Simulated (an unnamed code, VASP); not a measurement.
**SiGe: VASP beside the unnamed code**

```
Ge Si
1.0
     3.90644    0.00000    0.00000
    -1.95322    3.38307    0.00000
     0.00000    0.00000    6.77020
Ge Si
2 2
Cartesian
  0.0000 2.2554 0.0168
  1.9532 1.1277 3.4019
  0.0000 2.2554 2.5220
  1.9532 1.1277 5.9071
```

Change from the starting cell: uniaxial_z strain +5.0%.

Alike in both runs: task single point; functional r2SCAN; k mesh 12 × 12 × 4; no spin polarisation.

|  | VASP | unnamed code |
| --- | --- | --- |
| version | VASP 6.6.1 | unnamed code |
| potentials or method | VASP PAW PBE potentials, release 64 (Ge_d, Si) | plane waves, PAW |
| plane-wave cutoff (eV) | 520 | 500 |
| occupations | gaussian, width 0.01 eV | fixed |
| valence electrons in the cell | 36 | 36 |

|  | VASP | unnamed code | unnamed code less VASP |
| --- | --- | --- | --- |
| gap on the k mesh at the Fermi level (eV) | 0.65 | 0.65 | +0.004 |
| pressure (GPa) | -3.7 | -3.6 | +0.06 |
| traceless stress, the component that is largest in VASP (GPa) | -5.12 | -5.09 | +0.034 |

VASP's potentials were made for PBE, not for r2SCAN.
